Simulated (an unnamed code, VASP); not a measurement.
WS2: VASP beside the unnamed code

```
CELL_PARAMETERS angstrom
3.13074 0.00000 0.00000
-1.56537 2.71130 0.00000
0.00000 0.00000 25.10268
ATOMIC_POSITIONS crystal
S 0.66667 0.33333 0.55766
S 0.66667 0.33333 0.68598
W 0.33333 0.66667 0.62370
```

Alike in both runs: task single point; functional PBEsol; dispersion D4; k mesh 12 × 12 × 1; occupations gaussian, width 0.04 eV; no spin polarisation.

```csv
,VASP,unnamed code
version,VASP 6.6.1,unnamed code
potentials or method,"VASP PAW PBE potentials, release 64 (S, W_sv), cutoff 400 eV","scalar-relativistic, plane waves, PAW"
valence electrons in the cell,26,26
```

The unnamed code gave:

```
gap on the k mesh at the Fermi level (eV) : 1.83
least direct gap on the mesh (eV)         : 2.11
rms of the force components (eV/Å)        : 0.691
```

Question: Estimate VASP's values.

Answer: gap on the k mesh at the Fermi level (eV): 1.83; least direct gap on the mesh (eV): 2.11; rms of the force components (eV/Å): 0.688.

VASP's potentials were made for PBE, not for PBEsol, and the unnamed code warns of the same on its side.

Neither program's run includes spin-orbit coupling.

Time and hardware:

|  | VASP | unnamed code |
| --- | --- | --- |
| wall time | not given | 1.9 s |
| run on | 1 core | 4 threads |
| processor | Intel Xeon 6975P-C (Granite Rapids) | Intel Xeon 6975P-C (Granite Rapids) |
| launch command | `mpirun -np 1 vasp_std > vasp.out` | `dft run input.yaml --threads 4 --pin off --max-ram 10240MiB --backend cpu --events-out ev --progress --plain --runs-dir out` |

Each time is that of a single run on a shared host, so it is rough. A run may also have computed things that aren't shown. The unnamed code was a development build. These times show the scale of the cost.
